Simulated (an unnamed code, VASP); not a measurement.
# Te6Mo3H in VASP and in the unnamed code

```
Te Mo H
1.0
     3.43343    0.00000    0.00000
    -1.71672    2.97344    0.00000
     0.00000    0.00000   20.77043
Te Mo H
6 3 1
Cartesian
  0.0000 0.0000 18.9546
  0.0000 1.9823 12.2916
  0.0000 1.9823 4.8459
  0.0000 1.9823 15.9246
  0.0000 1.9823 8.4789
  0.0000 0.0000 1.8158
  0.0000 0.0000 14.1063
  0.0000 0.0000 6.6642
  0.0000 1.9823 0.0000
  -0.4208 -2.0601 19.0882
```

Alike in both runs: task single point; functional PBEsol; dispersion D3(BJ); k mesh 9 × 9 × 2; occupations gaussian, width 0.05 eV; no spin polarisation.

|  | VASP | unnamed code |
| --- | --- | --- |
| version | VASP 6.6.1 | unnamed code |
| potentials or method | VASP PAW PBE potentials, release 64 (Te, Mo_sv, H) | scalar-relativistic, plane waves, PAW |
| plane-wave cutoff (eV) | 400 | 420 |
| valence electrons in the cell | 79 | 139 |

```tsv
	VASP	unnamed code	unnamed code less VASP
gap on the k mesh at the Fermi level (eV)	none	none	-
pressure (GPa)	3.5	3.5	+0.04
traceless stress, the component that is largest in VASP (GPa)	2.08	1.99	-0.082
rms of the force components (eV/Å)	0.820	0.788	-0.0323
```

VASP's potentials were made for PBE, not for PBEsol, and the unnamed code warns of the same on its side. Atom by atom the forces differ by 0.041 eV/Å (rms over components). A gap of «none» marks a metal or a gap that the smearing closes. VASP's potentials hold 79 valence electrons a cell and the unnamed code's 139, so a difference there can come from the potentials and not from the codes.

Neither program's run includes spin-orbit coupling.

How long it took:

|  | VASP | unnamed code |
| --- | --- | --- |
| wall time | not given | 15 s |
| run on | 1 core | 4 threads |
| processor | Intel Xeon Platinum 8259CL (Skylake/Cascade Lake) | AMD EPYC 9R45 (Zen 5) |
| launch command | `mpirun -np 1 vasp_std > vasp.out` | `dft run input.yaml --threads 4 --pin off --max-ram 8192MiB --backend cpu --events-out ev --progress --plain --runs-dir out` |

Each run was timed once on a shared host, so it is rough. A run may also have computed things that aren't shown. The unnamed code was a development build. These times show the scale of the cost.
